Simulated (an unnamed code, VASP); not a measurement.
# Ge2TeS: VASP beside the unnamed code

INCAR

```
SYSTEM = Ge2TeS
PREC = Accurate
ENCUT = 520
EDIFF = 1E-6
ISMEAR = 0
SIGMA = 0.01
LREAL = .FALSE.
LASPH = .TRUE.
NELM = 100
ALGO = Normal
ISIF = 2
LWAVE = .FALSE.
LCHARG = .FALSE.
GGA = PE
NBANDS = 28
```

KPOINTS

```
Automatic mesh
0
G
  6 6 6
  0 0 0
```

The input POSCAR:

```
Ge2TeS
1.0
    2.0080270799      1.1593349751      6.5206064339
   -2.0080270799      1.1593349751      6.5206064339
    0.0000000000     -2.3186699502      6.5206064339
S Te Ge
1 1 2
Direct
    1.0000000000      0.0000000000      0.0000000000
    0.5000000000      0.5000000000      0.5000000000
    0.2589064964      0.2589064964      0.2589064964
    0.7410935036      0.7410935036      0.7410935036
```

Input for the unnamed code:

```yaml
crystal:
  lattice:
    - [2.0080270799, 1.1593349751, 6.5206064339]
    - [-2.0080270799, 1.1593349751, 6.5206064339]
    - [0.0, -2.3186699502, 6.5206064339]
  atoms:
    - { symbol: S, position: [1.0, 0.0, 0.0] }
    - { symbol: Te, position: [0.5, 0.5, 0.5] }
    - { symbol: Ge, position: [0.2589064964, 0.2589064964, 0.2589064964] }
    - { symbol: Ge, position: [0.7410935036, 0.7410935036, 0.7410935036] }
kpoints:
  mp_grid: { grid: [6, 6, 6] }
hamiltonian:
  xc: pbe
scf:
  occupations: { method: fixed }
  n_extra_bands: 5
output:
  forces: true
  stress: true
  eigenvalues: true
```

Alike in both runs: task single point; functional PBE; k mesh 6 × 6 × 6; no spin polarisation.

|  | VASP | unnamed code |
| --- | --- | --- |
| version | VASP 6.6.1 | unnamed code |
| potentials or method | VASP PAW PBE potentials, release 64 (S, Te, Ge_d) | plane waves, PAW |
| plane-wave cutoff (eV) | 520 | 420 |
| occupations | gaussian, width 0.01 eV | fixed |
| valence electrons in the cell | 40 | 50 |

```csv
,VASP,unnamed code,unnamed code less VASP
gap on the k mesh at the Fermi level (eV),0.17,0.17,0.000
pressure (GPa),1.9,1.9,+0.04
"traceless stress, the component that is largest in VASP (GPa)",-0.09,-0.09,-0.001
rms of the force components (eV/Å),0.013,0.012,-0.0007
```

Atom by atom the forces differ by 0.001 eV/Å (rms over components). VASP's potentials hold 40 valence electrons a cell and the unnamed code's 50, so a difference there can come from the potentials and not from the codes.

Spin-orbit coupling is off throughout.

Run times:

- unnamed code: 2.9 s of wall time on 2 threads of an Arm Neoverse V1, started by `dft run input.yaml --threads 2 --pin off --max-ram 2764MiB --backend cpu --events-out ev --progress --plain --runs-dir out`.

Each run was timed once on a host shared with other jobs, which can slow it. A time includes anything else that the run computed. The unnamed code was a development build. These times show the scale of the cost.
